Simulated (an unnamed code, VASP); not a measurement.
**One calculation of HfSnTeS3, two programs**

INCAR

```
PREC = Accurate ; ENCUT = 520
EDIFF = 1E-6 ; ISMEAR = 0
SIGMA = 0.1 ; LREAL = False
LASPH = True ; NELM = 80
ALGO = Normal ; ISIF = 2
LWAVE = False ; LCHARG = False
GGA = PE ; NBANDS = 33
```

The input KPOINTS:

```
regular mesh
0
Gamma
  3 3 4
```

POSCAR

```
HfSnTeS3
1.0
    5.7816834100      0.0000000000      0.0000000000
   -2.8908417100      5.0070847100      0.0000000000
    0.0000000000      0.0000000000      5.6113209100
Hf Sn Te S
1 1 1 3
Direct
    0.3333333300      0.6666666700      0.5000000000
    0.0000000000      0.0000000000      0.0000000000
    0.0000000000      0.0000000000      0.5000000000
    0.2215945800      0.7784054200      0.0000000000
    0.2215945800      0.4431891700      0.0000000000
    0.5568108300      0.7784054200      0.0000000000
```

Input for the unnamed code:

```yaml
crystal:
  lattice:
    - [5.78168341, 0.0, 0.0]
    - [-2.89084171, 5.00708471, 0.0]
    - [0.0, 0.0, 5.61132091]
  atoms:
    - { symbol: Hf, position: [0.33333333, 0.66666667, 0.5] }
    - { symbol: Sn, position: [0.0, 0.0, 0.0] }
    - { symbol: Te, position: [0.0, 0.0, 0.5] }
    - { symbol: S, position: [0.22159458, 0.77840542, 0.0] }
    - { symbol: S, position: [0.22159458, 0.44318917, 0.0] }
    - { symbol: S, position: [0.55681083, 0.77840542, 0.0] }
basis:
  ecutwfc: 420
kpoints:
  mp_grid: { grid: [3, 3, 4] }
hamiltonian:
  xc: pbe
scf:
  occupations: { method: gaussian, width: 0.1 }
  lower_state_search: "off"
output:
  forces: true
  stress: true
  eigenvalues: true
```

Alike in both runs: task single point; functional PBE; k mesh 3 × 3 × 4; occupations gaussian, width 0.1 eV; no spin polarisation.

|  | VASP | unnamed code |
| --- | --- | --- |
| version | VASP 6.6.1 | unnamed code |
| potentials or method | VASP PAW PBE potentials, release 64 (Hf_pv, Sn_d, Te, S) | scalar-relativistic, plane waves, PAW |
| plane-wave cutoff (eV) | 520 | 420 |
| valence electrons in the cell | 48 | 74 |

|  | VASP | unnamed code | unnamed code less VASP |
| --- | --- | --- | --- |
| gap on the k mesh at the Fermi level (eV) | none | none | - |
| pressure (GPa) | 21.3 | 21.8 | +0.52 |
| traceless stress, the component that is largest in VASP (GPa) | -19.89 | -20.22 | -0.335 |
| rms of the force components (eV/Å) | 2.113 | 2.229 | +0.1160 |

Atom by atom the forces differ by 0.116 eV/Å (rms over components). A gap of «none» marks a metal or a gap that the smearing closes. The functional is the same, so the differences come from potentials, cutoffs and numerics. VASP's potentials hold 48 valence electrons a cell and the unnamed code's 74, so a difference there can come from the potentials and not from the codes.

The k mesh is coarse, so the values compare programs but aren't converged. Spin-orbit coupling is off throughout.

Time and hardware:

|  | unnamed code | VASP |
| --- | --- | --- |
| wall time | 11 s | not given |
| run on | 1 thread | 1 core |
| processor | Intel Xeon at 2.7 GHz | Intel Xeon 6975P-C (Granite Rapids) |
| launch command | `dft run input.yaml --threads 1 --pin off --max-ram 2560MiB --backend cpu --events-out ev --progress --plain --runs-dir out` | `mpirun -np 1 vasp_std > vasp.out` |

Each time is that of a single run on a host shared with other jobs, which can slow it. A run may also have computed things that aren't shown. The unnamed code was a development build. These times show the scale of the cost.
